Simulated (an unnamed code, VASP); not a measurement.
One calculation of Al3Sb2P, two programs

INCAR

```
ALGO = Normal ; EDIFF = 1E-7
ENCUT = 520 ; GGA = PE
ISIF = 2 ; ISMEAR = 0
LASPH = T ; LCHARG = T
LELF = T ; LREAL = F
LVHAR = T ; LWAVE = F
NBANDS = 21 ; NELM = 60
PREC = Accurate ; SIGMA = 0.01
```

The input KPOINTS:

```
k-points
0
Gamma
  8 8 8
```

The input POSCAR:

```
Al3Sb2P
1.0
   -2.0993492065      6.2986729283      2.9648905588
    2.0993492065     -6.2986729283      2.9648905588
    2.0993492065      6.2986729283     -2.9648905588
P Al Sb
1 3 2
Direct
    0.0028993382      0.0028993382      0.0000000000
    0.2165888353      0.7165888353      0.5000000000
    0.6142393793      0.7673189262      0.8469204531
    0.9203984731      0.7673189262      0.1530795469
    0.3332560039     -0.0020630129      0.3353190168
    0.6626179703     -0.0020630129      0.6646809832
```

Input for the unnamed code:

```yaml
crystal:
  lattice:
    - [-2.0993492065, 6.2986729283, 2.9648905588]
    - [2.0993492065, -6.2986729283, 2.9648905588]
    - [2.0993492065, 6.2986729283, -2.9648905588]
  atoms:
    - { symbol: P, position: [0.0028993382, 0.0028993382, 0.0] }
    - { symbol: Al, position: [0.2165888353, 0.7165888353, 0.5] }
    - { symbol: Sb, position: [0.3332560039, -0.0020630129, 0.3353190168] }
    - { symbol: Al, position: [0.6142393793, 0.7673189262, 0.8469204531] }
    - { symbol: Sb, position: [0.6626179703, -0.0020630129, 0.6646809832] }
    - { symbol: Al, position: [0.9203984731, 0.7673189262, 0.1530795469] }
kpoints:
  mp_grid: { grid: [8, 8, 8] }
  band_path:
    path:
      - [0.0, 0.0, 0.0]
      - [0.5, -0.5, 0.5]
      - [0.2777722627, -0.2777722627, 0.7222277373]
      - [-0.2777722627, 0.2777722627, 0.2777722627]
      - [0.3053935538, 0.3053935538, -0.3053935538]
      - [0.6946064462, -0.3053935538, 0.3053935538]
      - [0.0, 0.5, 0.0]
      - [0.25, 0.25, 0.25]
      - [0.5, 0.0, 0.0]
      - [-0.130208, 0.130208, -0.130208]
    npoints: 1
hamiltonian:
  xc: pbe
scf:
  occupations: { method: fixed }
  n_extra_bands: 5
output:
  forces: true
  stress: true
  eigenvalues: true
```

Alike in both runs: task single point; functional PBE; k mesh 8 × 8 × 8; no spin polarisation.

```csv
,VASP,unnamed code
version,VASP 6.6.1,unnamed code
potentials or method,"VASP PAW PBE potentials, release 64 (P, Al, Sb)","plane waves, PAW"
plane-wave cutoff (eV),520,420
occupations,"gaussian, width 0.01 eV",fixed
valence electrons in the cell,24,44
```

The unnamed code gave:

- gap on the k mesh at the Fermi level (eV): 0.90
- pressure (GPa): 1.2
- rms of the force components (eV/Å): 0.022

Estimate VASP's values.

gap on the k mesh at the Fermi level (eV): 0.89; pressure (GPa): 1.4; rms of the force components (eV/Å): 0.036.

VASP's potentials hold 24 valence electrons a cell and the unnamed code's 44, so a difference there can come from the potentials and not from the codes.

Spin-orbit coupling is off throughout.

Run times:

|  | unnamed code | VASP |
| --- | --- | --- |
| wall time | 44 s | not given |
| run on | 2 threads | 1 core |
| processor | Arm Neoverse N1 | Intel Xeon 8259CL |
| launch command | `dft run input.yaml --threads 2 --pin off --max-ram 3686MiB --backend cpu --events-out ev --progress --plain --runs-dir out` | `mpirun -np 1 vasp_std > vasp.out` |

Each run was timed once on a host shared with other jobs, which can slow it. A time includes anything else that the run computed. The unnamed code was a development build.
